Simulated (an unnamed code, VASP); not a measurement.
**Zr3TiC4 in VASP and in the unnamed code**

Contents of INCAR:

```
PREC     = Accurate       # precision mode
ENCUT    = 600            # plane-wave cutoff, eV
EDIFF    = 1E-6           # SCF threshold, eV
ISMEAR   = 0              # smearing method
SIGMA    = 0.2            # smearing width, eV
LREAL    = F              # projectors in reciprocal space
LASPH    = T              # aspherical terms in the spheres
NELM     = 100            # most SCF steps
ALGO     = Normal         # electronic algorithm
ISIF     = 3              # what is computed and relaxed
LWAVE    = F              # write WAVECAR
LCHARG   = F              # write CHGCAR
GGA      = PE             # functional
IBRION   = 2              # ionic algorithm
NSW      = 80             # ionic steps
EDIFFG   = -0.025         # ionic threshold
```

File KPOINTS:

```
regular mesh
0
Gamma
  6 4 4
```

Contents of POSCAR:

```
Zr3TiC4
1.0
   -0.0219251011      0.0257276140      3.2763590138
    3.3850884484     -4.6210073532     -0.0581794088
    3.3543538222      4.5992684165      0.0144191139
Zr Ti C
3 1 4
Direct
    0.0039475037     -0.0086975886     -0.0032648350
    0.5221833543      0.0110744047      0.4955355778
    0.4911161126      0.4903905153      1.0056428759
   -0.0245285022      0.4971953426      0.4872780743
    0.0031733837      0.2351232453      0.7330505492
   -0.0130717770      0.7620656848      0.2620162286
    0.4927576790      0.2825883549      0.2768938077
    0.5244222460      0.7302600410      0.7428477215
```

Input for the unnamed code:

```yaml
crystal:
  lattice:
    - [-0.0219251011, 0.025727614, 3.2763590138]
    - [3.3850884484, -4.6210073532, -0.0581794088]
    - [3.3543538222, 4.5992684165, 0.0144191139]
  atoms:
    - { symbol: Zr, position: [0.0039475037, -0.0086975886, -0.003264835] }
    - { symbol: Zr, position: [0.5221833543, 0.0110744047, 0.4955355778] }
    - { symbol: Zr, position: [0.4911161126, 0.4903905153, 1.0056428759] }
    - { symbol: Ti, position: [-0.0245285022, 0.4971953426, 0.4872780743] }
    - { symbol: C, position: [0.0031733837, 0.2351232453, 0.7330505492] }
    - { symbol: C, position: [-0.013071777, 0.7620656848, 0.2620162286] }
    - { symbol: C, position: [0.492757679, 0.2825883549, 0.2768938077] }
    - { symbol: C, position: [0.524422246, 0.730260041, 0.7428477215] }
basis:
  ecutwfc: 420
kpoints:
  mp_grid: { grid: [6, 4, 4] }
hamiltonian:
  xc: pbe
scf:
  occupations: { method: gaussian, width: 0.2 }
  lower_state_search: "off"
output:
  forces: true
  stress: true
  eigenvalues: true
relax:
  adjacent_minimum: "off"
  f_tol: 0.025
  max_steps: 60
  cell: { stress_tol: 0.25 }
```

Change from the starting cell: cell x1, atoms moved at random (sigma 0.05 Å) and cell strained at random (1.5 %), then relaxed without symmetry.

Alike in both runs: task relaxation of cell and atoms; functional PBE; k mesh 6 × 4 × 4; occupations gaussian, width 0.2 eV; no spin polarisation.

|  | VASP | unnamed code |
| --- | --- | --- |
| version | VASP 6.6.1 | unnamed code |
| potentials or method | VASP PAW PBE potentials, release 64 (Zr_sv, Ti_sv, C) | scalar-relativistic, plane waves, PAW |
| plane-wave cutoff (eV) | 600 | 420 |
| valence electrons in the cell | 64 | 64 |

VASP gave:

```
gap on the k mesh at the Fermi level, each at its own relaxed structure (eV)  : none
relaxed volume (Å³/atom)                                                      : 12.39
relaxed length of the cell vector where the two differ most in proportion (Å) : 3.279
```

Q: Estimate the unnamed code's values.

A: gap on the k mesh at the Fermi level, each at its own relaxed structure (eV): none; relaxed volume (Å³/atom): 12.37; relaxed length of the cell vector where the two differ most in proportion (Å): 3.277.

A gap of «none» marks a metal or a gap that the smearing closes.

Time and hardware:

- unnamed code: 40 s of wall time on 4 threads of an Arm Neoverse V1, started by `dft run input.yaml --threads 4 --pin off --max-ram 8192MiB --backend cpu --events-out ev --progress --plain --runs-dir out`.

Each run was timed once on a host shared with other jobs, which can slow it. The unnamed code's time covers its whole relaxation, of 6 steps. The unnamed code was a development build. These times show the scale of the cost.
